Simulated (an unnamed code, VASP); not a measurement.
**Two plane-wave programs on Fe**

Contents of INCAR:

```
SYSTEM = Fe
PREC = Accurate ; ENCUT = 540
EDIFF = 1E-7 ; ISMEAR = -1
SIGMA = 0.05 ; LREAL = .False.
LASPH = .True. ; NELM = 300
ALGO = All ; ISIF = 3
LWAVE = .False. ; LCHARG = .False.
ISPIN = 2 ; MAGMOM = 2.5 -2.5
LORBIT = 11 ; LMAXMIX = 4
GGA = PS ; IBRION = 2
NSW = 80 ; EDIFFG = -0.01
GGA_COMPAT = .False. ; NELMIN = 4
ISEARCH = 1 ; KPAR = 4
```

The input KPOINTS:

```
Automatic mesh
0
Gamma
  12 12 9
  0 0 0
```

The input POSCAR:

```
Fe
1.0
    2.5537611755      0.0000000000      0.0000000000
    0.0000000000      2.5537611755      0.0000000000
    0.0000000000      0.0000000000      3.6115636895
Fe
2
Direct
    0.0000000000      0.0000000000      0.0000000000
    0.5000000000      0.5000000000      0.5000000000
```

Input for the unnamed code:

```yaml
crystal:
  lattice:
    - [2.5537611755, 0.0, 0.0]
    - [0.0, 2.5537611755, 0.0]
    - [0.0, 0.0, 3.6115636895]
  atoms:
    - { symbol: Fe, position: [0.0, 0.0, 0.0], spin: 2.5 }
    - { symbol: Fe, position: [0.5, 0.5, 0.5], spin: -2.5 }
hamiltonian:
  xc: pbesol
  pseudopotentials:
    kind: paw
    paw:
      Fe: "pseudopotentials/Fe.paw"
basis:
  ecutwfc: 420
  fft_grid_basis: typed
kpoints:
  mp_grid: { grid: [12, 12, 9], shift: [0, 0, 0] }
magnetization:
  spin_polarized: true
scf:
  occupations: { method: fermi_dirac, width: 0.05 }
relax:
  max_steps: 60
  f_tol: 0.01
  cell: {}
output:
  write_density: true
  write_potential: true
  elf: true
  volumetric_format: npy
```

Alike in both runs: task relaxation of cell and atoms; functional PBEsol; k mesh 12 × 12 × 9; occupations fermi-dirac, width 0.05 eV; collinear spin.

|  | VASP | unnamed code |
| --- | --- | --- |
| version | VASP 6.6.1 | unnamed code |
| potentials or method | VASP PAW PBE potentials, release 64 (Fe) | plane waves (420 eV) with PAW, scalar-relativistic |
| plane-wave cutoff (eV) | 540 | 420 |
| valence electrons in the cell | 16 | 32 |

The unnamed code gave:

| Property | Result |
| --- | --- |
| net moment per atom (μB) | 0.00 |
| size of the moment on the site where the two differ most (μB) | 1.18 |
| relaxed volume (Å³/atom) | 10.16 |
| relaxed length of the cell vector where the two differ most in proportion (Å) | 3.542 |

Task: What did VASP give for the same quantities?

Result: net moment per atom (μB): 0.00; size of the moment on the site where the two differ most (μB): 1.23; relaxed volume (Å³/atom): 10.15; relaxed length of the cell vector where the two differ most in proportion (Å): 3.547.

VASP's potentials were made for PBE, not for PBEsol, and the unnamed code warns of the same on its side. Site moments also hang on the region over which each program counts them. VASP's potentials hold 16 valence electrons a cell and the unnamed code's 32, so a difference there can come from the potentials and not from the codes.

Cost of the runs:

|  | unnamed code | VASP |
| --- | --- | --- |
| wall time | 26 s | not given |
| run on | 2 threads | 4 cores (one MPI rank each) |
| processor | Intel Xeon 6975P-C (Granite Rapids) | Intel Xeon Platinum 8375C (Ice Lake) |
| launch command | `dft run input.yaml --threads 2 --pin off --max-ram 5120MiB --backend cpu --events-out ev --progress --plain --runs-dir out` | `mpirun -np 4 vasp_std > vasp.out` |

Each time is that of a single run on a host shared with other jobs, which can slow it. The unnamed code's time covers its whole relaxation, of 9 steps. The unnamed code was a development build.
